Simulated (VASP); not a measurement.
Be7Te: single point with PBE

The system is Be7Te.

```xyz
16
Lattice="3.8826 0.0000 0.0000 -1.9413 3.3624 0.0000 0.0000 0.0000 14.2516" Properties=species:S:1:pos:R:3 pbc="T T T"
Be   -0.6406    1.1398    2.7086
Be    0.0000    2.2416    4.6026
Be    1.2745    2.2377    2.7086
Be   -0.6338    3.3473    2.7086
Be    2.5751    0.0151   11.5429
Be    1.9413    1.1208    9.6489
Be    2.5819    2.2226   11.5429
Be    0.6668    1.1247   11.5429
Be    1.2948    0.0016   13.3553
Be   -1.2924    2.2419    0.8962
Be    0.6460    1.1222    0.8962
Be    3.2337    1.1205   13.3553
Be    0.6464    3.3608    0.8962
Be    1.2953    2.2402   13.3553
Te    0.0000    0.0000    8.6914
Te    0.0000    0.0000    5.5602
```

- Program: VASP 6.6.1
- Task: single point
- Functional: PBE
- Potentials or basis: VASP PAW PBE potentials, release 64 (Be, Te)
- Cutoff: 520 eV
- k mesh: 12 × 12 × 4
- Occupations: gaussian, width 0.1 eV
- Spin: no spin polarisation
- Dipole correction: no
- Further INCAR settings: LREAL = Auto; ALGO = Fast; EDIFF = 1e-06; NBANDS = 34

```json
{
  "Pressure": "0.1 GPa",
  "Largest force": "0.026 eV/Å",
  "Band gap on the k mesh": "zero (bands 20 and 21 overlap by 0.78 eV)"
}
```

Forces in eV/Å, atoms in the order of the input:
```
Be  -0.006 -0.002  0.006
Be   0.000  0.000 -0.012
Be   0.005 -0.004  0.006
Be   0.001  0.006  0.006
Be  -0.001 -0.006 -0.006
Be   0.000  0.000  0.012
Be   0.006  0.002 -0.006
Be  -0.005  0.004 -0.006
Be   0.001 -0.001  0.002
Be   0.000 -0.002 -0.002
Be   0.002  0.001 -0.002
Be   0.000  0.002  0.002
Be  -0.001  0.001 -0.002
Be  -0.002 -0.001  0.002
Te   0.000  0.000 -0.026
Te   0.000  0.000  0.026
```

Stress tensor (GPa, compression positive):
```
0.15 0.00 0.00
0.00 0.15 0.00
0.00 0.00 0.06
```

Levels at points of the mesh, in eV from the Fermi level:
| k point | band 16 | band 17 | band 18 | band 19 | band 20 | band 21 | band 22 | band 23 | band 24 | band 25 |
| --- | --- | --- | --- | --- | --- | --- | --- | --- | --- | --- |
| (0.00, 0.00, 0.00) | -0.55 | -0.55 | -0.55 | -0.26 | -0.15 | 0.25 | 0.25 | 0.34 | 0.34 | 0.36 |
| (0.50, 0.00, 0.00) | -2.89 | -2.46 | -2.34 | -1.96 | -1.09 | 0.60 | 0.98 | 1.96 | 2.07 | 2.73 |
| (0.00, 0.00, 0.50) | -0.55 | -0.55 | -0.55 | -0.23 | 0.00 | 0.26 | 0.26 | 0.34 | 0.34 | 0.73 |
| (0.50, 0.00, 0.50) | -2.73 | -2.22 | -2.18 | -1.76 | -1.12 | -0.46 | 1.55 | 1.92 | 2.62 | 2.64 |

Run time: 22 min on 1 thread of Intel Xeon 8259CL, with other jobs on the host, peak memory 0.56 GiB.

Caveat: semilocal functionals underestimate gaps, and a narrow one can read as zero; spin-orbit coupling is left out, which moves the levels of the heavy elements.
